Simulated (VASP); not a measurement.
Wanted: the native input for a VASP 6.6.1 run.

* Task: single point
* Functional: PBEsol
* Potentials or basis: VASP PAW PBE potentials, release 64 (Ti_sv, S)
* Cutoff: 520 eV
* k mesh: 6 × 6 × 6
* Occupations: fermi-dirac, width 0.05 eV
* Spin: no spin polarisation
* Dipole correction: no
* Further INCAR settings: ALGO = Normal; EDIFF = 1e-06; NBANDS = 32

The structure of Ti3S2 lies in POSCAR:

```
Ti3S2
1.0
    2.6422248862      1.5254892493      3.1807386580
   -2.6422248862      1.5254892493      3.1807386580
    0.0000000000     -3.0509784987      3.1807386580
Ti S
3 2
Direct
    0.0000000000      0.3387521955      0.6612478045
    0.6612478045      0.0000000000      0.3387521955
    0.3387521955      0.6612478045      0.0000000000
    0.1664187344      0.1664187344      0.1664187344
    0.8335812656      0.8335812656      0.8335812656
```

One way to write it, as run:

INCAR

```
SYSTEM = Ti3S2
PREC     = Accurate       ! precision mode
ENCUT    = 520            ! plane-wave cutoff, eV
EDIFF    = 1E-6           ! SCF threshold, eV
ISMEAR   = -1             ! smearing method
SIGMA    = 0.05           ! smearing width, eV
LREAL    = .FALSE.        ! projectors in reciprocal space
LASPH    = .TRUE.         ! aspherical terms in the spheres
NELM     = 100            ! most SCF steps
ALGO     = Normal         ! electronic algorithm
ISIF     = 2              ! what is computed and relaxed
LWAVE    = .FALSE.        ! write WAVECAR
LCHARG   = .TRUE.         ! write CHGCAR
GGA      = PS             ! functional
LELF     = .TRUE.         ! ELF
LVHAR    = .TRUE.       
NBANDS   = 32             ! bands
```

KPOINTS

```
Automatic mesh
0
G
  6 6 6
  0 0 0
```

Potentials or basis: VASP PAW PBE potentials, release 64 (Ti_sv, S).

The run is started by

```bash
$ cat potpaw_PBE.64/Ti_sv/POTCAR potpaw_PBE.64/S/POTCAR > POTCAR
$ mpirun -np 1 vasp_std > vasp.out
```

It gave:

```
Pressure               : 5.2 GPa
Largest force          : 0.008 eV/Å
Band gap on the k mesh : zero (bands 24 and 25 overlap by 0.17 eV)
```

Caveat: the cell stands under pressure; the PAW data sets were made with another functional, which shifts forces and pressure a little.

Wall time 34 s on 1 thread of Intel(R) Xeon(R) 6975P-C (Granite Rapids), with other jobs on the host, peak memory 0.22 GiB.
